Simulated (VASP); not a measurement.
**MgHgSe2: single point with PBE**

Crystal: MgHgSe2.

```
Mg Se Hg
1.0
     8.62772    0.00000    0.00000
     0.00000    8.62772    0.00000
     0.00000    0.00000    5.98545
Mg Se Hg
4 8 4
Direct
  0.01154 0.99437 0.00855
  0.01311 0.49277 0.99995
  0.50371 0.00711 0.01924
  0.50834 0.50102 0.98452
  0.98807 0.24773 0.25169
  0.26400 0.99855 0.79052
  0.01031 0.73924 0.23353
  0.25588 0.49789 0.76595
  0.49795 0.26390 0.23383
  0.75622 0.99954 0.76991
  0.50541 0.75131 0.22523
  0.75446 0.51179 0.76115
  0.25464 0.25190 0.49285
  0.25149 0.74853 0.50890
  0.74267 0.24937 0.49238
  0.73614 0.74975 0.49271
```

* Program: VASP 6.6.1
* Task: single point
* Functional: PBE
* Potentials or basis: VASP PAW PBE potentials, release 64 (Mg, Se, Hg)
* Cutoff: 520 eV
* k mesh: 2 × 2 × 2
* Occupations: fermi-dirac, width 0.026 eV
* Spin: no spin polarisation

```yaml
Pressure: 1.7 GPa
Largest_force: 1.092 eV/Å
Band_gap_on_the_k_mesh: 0.57 eV
```

Forces on the atoms (eV/Å):
```
Mg  -0.300  0.055  0.044
Mg  -0.457 -0.048  0.034
Mg   0.577  0.033 -0.170
Mg  -0.023  0.277  0.093
Se   0.894 -0.138 -0.611
Se  -0.359  0.192 -0.793
Se  -0.271  0.293  0.212
Se   0.088 -0.125 -0.012
Se   0.026 -0.265 -0.124
Se  -0.048  0.135  0.059
Se  -0.548 -0.089  0.010
Se   0.412 -0.618  0.167
Hg  -0.385 -0.264  0.296
Hg   0.065  0.249 -0.099
Hg  -0.218  0.023  0.805
Hg   0.546  0.292  0.087
```

Stress tensor (GPa, compression positive):
```
 2.37  0.01 -0.04
 0.01  1.30 -0.30
-0.04 -0.30  1.56
```

Levels at points of the mesh, in eV from the valence-band top:
```
           k point  band 50  band 51  band 52  band 53  band 54  band 55
(0.00, 0.00, 0.00)    -0.26    -0.05     0.00     0.57     2.28     2.94
(0.50, 0.00, 0.00)    -0.65    -0.24    -0.10     2.09     2.24     2.75
(0.00, 0.50, 0.00)    -0.69    -0.30    -0.15     2.05     2.18     2.90
(0.50, 0.50, 0.00)    -0.87    -0.80    -0.74     2.59     2.67     2.87
(0.00, 0.00, 0.50)    -0.53    -0.38    -0.34     1.46     1.53     2.75
(0.50, 0.00, 0.50)    -0.69    -0.57    -0.39     2.17     2.39     2.87
(0.00, 0.50, 0.50)    -0.66    -0.63    -0.43     2.12     2.32     2.99
(0.50, 0.50, 0.50)    -0.53    -0.44    -0.40     2.65     2.75     2.93
```

It took 5.5 min on 1 thread of Intel(R) Xeon(R) Platinum 8259CL CPU @ 2.50GHz (Skylake/Cascade Lake), with other jobs on the host, peak memory 0.53 GiB.

Caveat: the k points lie up to 0.52 Å⁻¹ apart; spin-orbit coupling is left out, which moves the levels of the heavy elements; forces of over 1 eV/Å act on the atoms, so gaps and moduli don't describe the material at rest. As with any semilocal functional, this PBE gap is likely too small.
